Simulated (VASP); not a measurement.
Wanted: the native input for a VASP 6.6.1 run.

```
Task                   : single point
Functional             : PBE
Potentials or basis    : VASP PAW PBE potentials, release 64 (Mg, Se)
Cutoff                 : 600 eV
k mesh                 : 6 × 6 × 6
Occupations            : gaussian, width 0.01 eV
Spin                   : no spin polarisation
Dipole correction      : no
Further INCAR settings : ALGO = Normal; EDIFF = 1e-06; NBANDS = 11
```

The structure of MgSe lies in POSCAR:

```
MgSe
1.0
    0.0000000000      2.9364012045      2.9364012045
    2.9364012045      0.0000000000      2.9364012045
    2.9364012045      2.9364012045      0.0000000000
Mg Se
1 1
Direct
    0.0000000000      0.0000000000      0.0000000000
    0.2500000000      0.2500000000      0.2500000000
```

This cell differs from its parent crystal: volume changed by -6%.

One way to write it, as run:

INCAR

```
PREC = Accurate
ENCUT = 600
EDIFF = 1E-6
ISMEAR = 0
SIGMA = 0.01
LREAL = False
LASPH = True
NELM = 120
ALGO = Normal
ISIF = 2
LWAVE = False
LCHARG = True
GGA = PE
LELF = True
LVHAR = True
NBANDS = 11
GGA_COMPAT = False
```

KPOINTS

```
regular mesh
0
Gamma
  6 6 6
```

Potentials or basis: VASP PAW PBE potentials, release 64 (Mg, Se).

The run is started by

```console
$ cat potpaw_PBE.64/Mg/POTCAR potpaw_PBE.64/Se/POTCAR > POTCAR
$ mpirun -np 1 vasp_std > vasp.out
```

It gave:

```json
{
 "Pressure": "3.1 GPa",
 "Band gap on the k mesh": "2.81 eV, direct"
}
```

Run time: 10 s on 1 thread of AMD EPYC 9R45 96-Core Processor (Zen 5) (shared host), peak memory 0.18 GiB.
